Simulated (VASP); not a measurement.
# KCl (Fm-3m) in VASP: further runs

The runs below take KCl through elastic constants, vibrations by perturbation theory, with LDA.

All numbers are computed with VASP 6.6.1; they aren't measurements. Logs are shortened: lines on timing, memory, paths and dates and some standing lists are left out, and cuts for length are marked.

**1. The cell of the first run**

It takes space group Fm-3m (No. 225, cubic). The conventional cell has a = 6.077 Å, b = 6.077 Å, c = 6.077 Å, α = 90.00°, β = 90.00°, γ = 90.00°. K (site symmetry m-3m) has 6 Cl at 3.04 Å within 4.0 Å. Cl (site symmetry m-3m) has 6 K at 3.04 Å within 4.0 Å.

**2. Elastic constants, LDA**

Contents of INCAR:

```
SYSTEM = KCl
PREC = Accurate
ENCUT = 500
EDIFF = 1E-8
ISMEAR = 0
SIGMA = 0.01
LREAL = .False.
LASPH = .True.
NELM = 120
ALGO = Normal
ISIF = 3
LWAVE = .False.
LCHARG = .False.
NBANDS = 15
IBRION = 6
NFREE = 2
POTIM = 0.015
NSW = 1
GGA_COMPAT = .False.
```

Contents of KPOINTS:

```
regular mesh
0
Gamma
  6 6 6
  0 0 0
```

Contents of POSCAR:

```
KCl
1.0
    0.0000000000      3.0385033835      3.0385033835
    3.0385033835      0.0000000000      3.0385033835
    3.0385033835      3.0385033835      0.0000000000
K Cl
1 1
Direct
    0.0000000000      0.0000000000      0.0000000000
    0.5000000000      0.5000000000      0.5000000000
```

Potentials or basis: VASP PAW LDA potentials, release 64 (K_sv, Cl).

Started as:

```console
> cat potpaw_LDA.64/K_sv/POTCAR potpaw_LDA.64/Cl/POTCAR > POTCAR
> mpirun -np 1 vasp_std > vasp.out
```

OUTCAR:

```text
SYSTEM = KCl
   PREC = Accurate
   ENCUT = 500
   EDIFF = 1E-8
   ISMEAR = 0
   LREAL = .False.
   LASPH = .True.
   NELM = 120
   ISIF = 3
   IBRION = 6
   NFREE = 2
   POTIM = 0.015
   NSW = 1

 ion  position               nearest neighbor table
   1  0.000  0.000  0.000-   2 3.04   2 3.04   2 3.04   2 3.04   2 3.04   2 3.04
   2  0.500  0.500  0.500-   1 3.04   1 3.04   1 3.04   1 3.04   1 3.04   1 3.04

  LATTYP: Found a face centered cubic cell.
 ALAT       =     6.0770067670

  Lattice vectors:

 A1 = (   0.0000000000,   3.0385033835,   3.0385033835)
 A2 = (   3.0385033835,   0.0000000000,   3.0385033835)
 A3 = (   3.0385033835,   3.0385033835,   0.0000000000)

Analysis of symmetry for initial positions (statically):
=====================================================================
 Subroutine PRICEL returns:
 Original cell was already a primitive cell.

 Routine SETGRP: Setting up the symmetry group for a
 face centered cubic supercell.

 Subroutine GETGRP returns: Found 48 space group operations
 (whereof 48 operations were pure point group operations)
 out of a pool of 48 trial point group operations.

The static configuration has the point symmetry O_h .

Analysis of symmetry for dynamics (positions and initial velocities):
=====================================================================
 Subroutine PRICEL returns:
 Original cell was already a primitive cell.

 Routine SETGRP: Setting up the symmetry group for a
 face centered cubic supercell.

 Subroutine GETGRP returns: Found 48 space group operations
 (whereof 48 operations were pure point group operations)
 out of a pool of 48 trial point group operations.

The dynamic configuration has the point symmetry O_h .

 Subroutine INISYM returns: Found 48 space group operations
 (whereof 48 operations are pure point group operations),
 and found     1 'primitive' translations

----------------------------------------------------------------------------------------

                                     Primitive cell

  volume of cell :      56.1060

  direct lattice vectors                    reciprocal lattice vectors
     0.000000000  3.038503384  3.038503384    -0.164554696  0.164554696  0.164554696
     3.038503384  0.000000000  3.038503384     0.164554696 -0.164554696  0.164554696
     3.038503384  3.038503384  0.000000000     0.164554696  0.164554696 -0.164554696

  length of vectors
     4.297092694  4.297092694  4.297092694     0.285017094  0.285017094  0.285017094

  position of ions in fractional coordinates (direct lattice)
     0.000000000  0.000000000  0.000000000
     0.500000000  0.500000000  0.500000000

  ion indices of the primitive-cell ions
   primitive index   ion index
                 1           1
                 2           2

----------------------------------------------------------------------------------------

 KPOINTS: regular mesh

Automatic generation of k-mesh.
 Grid dimensions read from file:
 generate k-points for:    6    6    6

 Generating k-lattice:

  Cartesian coordinates                     Fractional coordinates (reciprocal lattice)
    -0.027425783  0.027425783  0.027425783     0.166666667  0.000000000  0.000000000
     0.027425783 -0.027425783  0.027425783     0.000000000  0.166666667  0.000000000
     0.027425783  0.027425783 -0.027425783     0.000000000  0.000000000  0.166666667

  Length of vectors
     0.047502849  0.047502849  0.047502849

  Shift w.r.t. Gamma in fractional coordinates (k-lattice)
[... 99 lines left out ...]
  -------------------------------------------------------------------------------------
  Total        0.0251386      0.0251386      0.0251386      0.0000000      0.0000000      0.0000000
  in kB        0.7178647      0.7178647      0.7178647      0.0000000      0.0000000      0.0000000
  external PRESSURE =       0.7178647 kB  Pullay stress =       0.0000000 kB
[... 89 lines left out ...]
  FREE ENERGIE OF THE ION-ELECTRON SYSTEM (eV)
  ---------------------------------------------------
  free  energy   TOTEN  =        -7.4046580591 eV

  energy  without entropy=       -7.4046580591  energy(sigma->0) =       -7.40465806

[... ionic steps 4 to 14 ...]

--------------------------------------- Ionic step       15  -------------------------------------------

 number of electron      16.0000000 magnetization

------------------------ aborting loop because EDIFF is reached ----------------------------------------
[... 67 lines left out ...]
--------------------------------------- Ionic step       17  -------------------------------------------

 number of electron      16.0000001 magnetization

 Free energy of the ion-electron system (eV)
  ---------------------------------------------------
  ext. energy  EPLUGINS =         0.00000000
  ---------------------------------------------------
  free energy    TOTEN  =        -7.40741396 eV

  energy without entropy =       -7.40741396  energy(sigma->0) =       -7.40741396

 E-fermi :  -1.4713     XC(G=0):  -8.5511

 val. band max:       -1.6238376734   @ k =   0.0000   0.0000   0.0000
 cond. band min:       3.4905149261   @ k =   0.0000   0.0000   0.0000
 fundamental gap:      5.1143525995
 Fermi energy:        -1.4713133512

 k-point     1 :       0.0000    0.0000    0.0000
  band No.  band energies     occupation
      1     -28.2280      2.00000
      2     -13.7833      2.00000
      3     -11.9278      2.00000
      4     -11.9278      2.00000
      5     -11.9278      2.00000
      6      -1.6239      2.00000
      7      -1.6239      2.00000
      8      -1.6238      2.00000
      9       3.4905      0.00000
     10       6.4865      0.00000
     11       6.4866      0.00000
     12       6.4866      0.00000
     13       7.4873      0.00000
     14       7.4879      0.00000
[... 401 lines left out ...]
      2     -13.8505      2.00000
      3     -12.0944      2.00000
      4     -11.9726      2.00000
      5     -11.7871      2.00000
      6      -2.5018      2.00000
      7      -2.2098      2.00000
      8      -2.0336      2.00000
      9       5.8297      0.00000
     10       6.9742      0.00000
     11       8.2193      0.00000
     12       8.6551      0.00000
     13       9.0981      0.00000
     14      10.0011      0.00000
     15      11.2310      0.00000

 [... further k-points ...]

------------------------ aborting loop because EDIFF is reached ----------------------------------------

  FORCE on cell =-STRESS in cart. coord.  units (eV):
  Direction    XX          YY          ZZ          XY          YZ          ZX
  --------------------------------------------------------------------------------------
  -------------------------------------------------------------------------------------
  Total        0.0281803      0.0249613      0.0249613     -0.0000000      0.0000000      0.0000000
  in kB        0.8047235      0.7128025      0.7128025     -0.0000000      0.0000000      0.0000000
  external PRESSURE =       0.7434429 kB  Pullay stress =       0.0000000 kB
[... 17 lines left out ...]
  FREE ENERGIE OF THE ION-ELECTRON SYSTEM (eV)
  ---------------------------------------------------
  free  energy   TOTEN  =        -7.4074139583 eV

  energy  without entropy=       -7.4074139583  energy(sigma->0) =       -7.40741396

 INTERNAL STRAIN TENSORS FROM STRAINED CELLS
 ============================================

 INTERNAL STRAIN TENSOR FOR ION    1 for displacements in x,y,z  (eV/Angst):
          X           Y           Z          XY          YZ          ZX
  --------------------------------------------------------------------------------
  x    -0.00000    -0.00000     0.00000     0.00000     0.00000     0.00000
  y    -0.00000     0.00000     0.00000    -0.00000    -0.00000     0.00000
  z     0.00000     0.00000     0.00000    -0.00000     0.00000     0.00000

 INTERNAL STRAIN TENSORS FROM DISPLACED ATOMS
 ============================================

 INTERNAL STRAIN TENSOR FOR ION    1 for displacements in x,y,z  (eV/Angst):
          X           Y           Z          XY          YZ          ZX
  --------------------------------------------------------------------------------
  x     0.00000     0.00000     0.00000     0.00000     0.00000     0.00000
  y     0.00000     0.00000     0.00000     0.00000     0.00000     0.00000
  z     0.00000     0.00000     0.00000     0.00000     0.00000     0.00000

 INTERNAL STRAIN TENSOR FOR ION    2 for displacements in x,y,z  (eV/Angst):
          X           Y           Z          XY          YZ          ZX
  --------------------------------------------------------------------------------
  x     0.00000     0.00000     0.00000     0.00000     0.00000     0.00000
  y     0.00000     0.00000     0.00000     0.00000     0.00000     0.00000
  z     0.00000     0.00000     0.00000     0.00000     0.00000     0.00000

 Eigenvectors and eigenvalues of the dynamical matrix
 ----------------------------------------------------

   1 f  =    4.897927 THz    30.774586 2PiTHz  163.377274 cm-1    20.256191 meV
             X         Y         Z           dx          dy          dz
      0.000000  0.000000  0.000000    -0.690089    0.000000    0.000000
      3.038503  3.038503  3.038503     0.723724    0.000000    0.000000
[... 21 lines left out ...]
   6 f/i=    0.003284 THz     0.020636 2PiTHz    0.109551 cm-1     0.013583 meV
             X         Y         Z           dx          dy          dz
      0.000000  0.000000  0.000000     0.000000   -0.196488   -0.696541
      3.038503  3.038503  3.038503     0.000000   -0.187356   -0.664170

--------------------------------------------------------------------------------------------------------

 ELASTIC MODULI CONTR FROM IONIC RELAXATION (kBar)
 Direction    XX          YY          ZZ          XY          YZ          ZX
 --------------------------------------------------------------------------------
 XX           0.0000      0.0000      0.0000      0.0000      0.0000      0.0000
 YY           0.0000      0.0000      0.0000      0.0000      0.0000      0.0000
 ZZ           0.0000      0.0000      0.0000      0.0000      0.0000      0.0000
 XY           0.0000      0.0000      0.0000      0.0000      0.0000      0.0000
 YZ           0.0000      0.0000      0.0000      0.0000      0.0000      0.0000
 ZX           0.0000      0.0000      0.0000      0.0000      0.0000      0.0000
 --------------------------------------------------------------------------------

 TOTAL ELASTIC MODULI (kBar)
 Direction    XX          YY          ZZ          XY          YZ          ZX
 --------------------------------------------------------------------------------
 XX         612.0199     68.4193     68.4193     -0.0000      0.0000      0.0000
 YY          68.4193    612.0199     68.4193      0.0000     -0.0000     -0.0000
 ZZ          68.4193     68.4193    612.0199      0.0000     -0.0000     -0.0000
 XY          -0.0000      0.0000      0.0000     64.3324      0.0000      0.0000
 YZ           0.0000     -0.0000     -0.0000      0.0000     64.3324      0.0000
 ZX           0.0000     -0.0000     -0.0000      0.0000      0.0000     64.3324
 --------------------------------------------------------------------------------
```

Run time: 5.2 min. Hardware: 1 thread of Intel Xeon (Emerald Rapids), shared host; peak memory 0.22 GiB.

Results:

| Quantity | Value |
| --- | --- |
| Elastic constants C11, C12, C44 | 61, 7, 6 GPa |
| Voigt bulk modulus | 25 GPa |
| Highest phonon frequency at Γ, LO-TO splitting left out | 163 cm⁻¹ |

Phonon frequencies in cm⁻¹ (negative: imaginary):
```tsv
q point	frequencies
(0.000, 0.000, 0.000)	0 0 0 163 163 163
```

Elastic tensor in Voigt notation (GPa, in the Cartesian axes of the cell as first typed):
```
61  7  7  0  0  0
 7 61  7  0  0  0
 7  7 61  0  0  0
 0  0  0  6  0  0
 0  0  0  0  6  0
 0  0  0  0  0  6
```

Clamped-ion elastic tensor (GPa):
```
61  7  7  0  0  0
 7 61  7  0  0  0
 7  7 61  0  0  0
 0  0  0  6  0  0
 0  0  0  0  6  0
 0  0  0  0  0  6
```

Note on the elastic constants: the cell is under a pressure of 0.07 GPa, the mean of the first three numbers on OUTCAR's first "in kB" line. By convention, VASP's IBRION = 6 tables give the curvature of the energy in logarithmic strain, while the moduli and stability follow from the slopes of stress against strain. In a stressed cell the two differ by the pressure in the nine constants of the upper-left block (C11, C12, …, C33). So 0.07 GPa was added to those nine, and the others, such as C44, are unchanged. The table in the OUTCAR excerpt is as VASP printed it.

**3. Vibrations by perturbation theory, LDA**

Contents of INCAR:

```
SYSTEM = KCl
PREC     = Accurate       ! precision mode
ENCUT    = 500            ! plane-wave cutoff, eV
EDIFF    = 1E-8           ! SCF threshold, eV
ISMEAR   = 0              ! smearing method
SIGMA    = 0.01           ! smearing width, eV
LREAL    = .FALSE.        ! projectors in reciprocal space
LASPH    = .TRUE.         ! aspherical terms in the spheres
NELM     = 120            ! most SCF steps
ALGO     = Normal         ! electronic algorithm
ISIF     = 2              ! what is computed and relaxed
LWAVE    = .FALSE.        ! write WAVECAR
LCHARG   = .FALSE.        ! write CHGCAR
GGA      = CA             ! functional
NBANDS   = 15             ! bands
IBRION   = 8              ! ionic algorithm
NSW      = 1              ! ionic steps
LEPSILON = .TRUE.         ! dielectric tensor by DFPT
GGA_COMPAT= .FALSE.
```

Contents of KPOINTS:

```
Automatic mesh
0
G
  6 6 6
  0 0 0
```

POSCAR is that of step 2.

Potentials or basis: VASP PAW LDA potentials, release 64 (K_sv, Cl).

Started as:

```console
> cat potpaw_LDA.64/K_sv/POTCAR potpaw_LDA.64/Cl/POTCAR > POTCAR
> mpirun -np 1 vasp_std > vasp.out
```

OUTCAR:

```text
SYSTEM = KCl
   PREC = Accurate
   ENCUT = 500
   EDIFF = 1E-8
   ISMEAR = 0
   LREAL = .FALSE.
   LASPH = .TRUE.
   NELM = 120
   ISIF = 2
   GGA = CA
   IBRION = 8
   NSW = 1
   LEPSILON = .TRUE.

 ion  position               nearest neighbor table
   1  0.000  0.000  0.000-   2 3.04   2 3.04   2 3.04   2 3.04   2 3.04   2 3.04
   2  0.500  0.500  0.500-   1 3.04   1 3.04   1 3.04   1 3.04   1 3.04   1 3.04

  LATTYP: Found a face centered cubic cell.
 ALAT       =     6.0770067670

  Lattice vectors:

 A1 = (   0.0000000000,   3.0385033835,   3.0385033835)
 A2 = (   3.0385033835,   0.0000000000,   3.0385033835)
 A3 = (   3.0385033835,   3.0385033835,   0.0000000000)

Analysis of symmetry for initial positions (statically):
=====================================================================
 Subroutine PRICEL returns:
 Original cell was already a primitive cell.
[... 577 lines left out ...]

 SECOND DERIVATIVES (NOT SYMMETRIZED)
 ------------------------------------
               1X          1Y          1Z          2X          2Y          2Z
  1X    -1.829515    0.000000    0.000000    1.829515    0.000000    0.000000
  1Y     0.000000   -1.829515    0.000000    0.000000    1.829515    0.000000
  1Z     0.000000    0.000000   -1.829515    0.000000    0.000000    1.829515
  2X     1.819116    0.000000    0.000000   -1.819116    0.000000    0.000000
  2Y     0.000000    1.819116    0.000000    0.000000   -1.819116    0.000000
  2Z     0.000000    0.000000    1.819116    0.000000    0.000000   -1.819116

 Eigenvectors and eigenvalues of the dynamical matrix
 ----------------------------------------------------

   1 f  =    4.896591 THz    30.766191 2PiTHz  163.332705 cm-1    20.250665 meV
             X         Y         Z           dx          dy          dz
      0.000000  0.000000  0.000000    -0.690634    0.000000    0.000000
      3.038503  3.038503  3.038503     0.723204    0.000000    0.000000
[... 21 lines left out ...]
   6 f/i=    0.006970 THz     0.043794 2PiTHz    0.232494 cm-1     0.028826 meV
             X         Y         Z           dx          dy          dz
      0.000000  0.000000  0.000000     0.096891    0.219452    0.682259
      3.038503  3.038503  3.038503     0.092527    0.209569    0.651533

--------------------------------------------------------------------------------------------------------

 MACROSCOPIC STATIC DIELECTRIC TENSOR IONIC CONTRIBUTION
 ------------------------------------------------------
           2.176664     0.000000    -0.000000
           0.000000     2.176664     0.000000
          -0.000000     0.000000     2.176664
 ------------------------------------------------------

 ELASTIC MODULI CONTR FROM IONIC RELAXATION (kBar)
 Direction    XX          YY          ZZ          XY          YZ          ZX
 --------------------------------------------------------------------------------
 XX           0.0000      0.0000      0.0000      0.0000      0.0000      0.0000
 YY           0.0000      0.0000      0.0000      0.0000      0.0000      0.0000
 ZZ           0.0000      0.0000      0.0000      0.0000      0.0000      0.0000
 XY           0.0000      0.0000      0.0000      0.0000      0.0000      0.0000
 YZ           0.0000      0.0000      0.0000      0.0000      0.0000      0.0000
 ZX           0.0000      0.0000      0.0000      0.0000      0.0000      0.0000
 --------------------------------------------------------------------------------

 PIEZOELECTRIC TENSOR IONIC CONTR  for field in x, y, z        (C/m^2)
          XX          YY          ZZ          XY          YZ          ZX
  --------------------------------------------------------------------------------
  x     0.00000     0.00000     0.00000     0.00000     0.00000     0.00000
  y     0.00000     0.00000     0.00000     0.00000     0.00000     0.00000
  z     0.00000     0.00000     0.00000     0.00000     0.00000     0.00000
```

Wall time 5.1 min (1 thread of Intel Xeon 8481C, shared host); peak memory 0.22 GiB.

What came out:

- Electronic dielectric tensor (diagonal): 2.51
- Born charges (mean of the diagonal): K +1.11; Cl -1.11 e
- Highest phonon frequency at Γ, LO-TO splitting left out: 163 cm⁻¹

Phonon frequencies in cm⁻¹ (negative: imaginary):
```csv
q point,frequencies
"(0.000, 0.000, 0.000)",0 0 0 163 163 163
```

Electronic dielectric tensor:
```
2.51 0.00 0.00
0.00 2.51 0.00
0.00 0.00 2.51
```

Born effective charge tensors (e):
atom 1, K
```
1.11 0.00 0.00
0.00 1.11 0.00
0.00 0.00 1.11
```
atom 2, Cl
```
-1.11  0.00  0.00
 0.00 -1.11  0.00
 0.00  0.00 -1.11
```
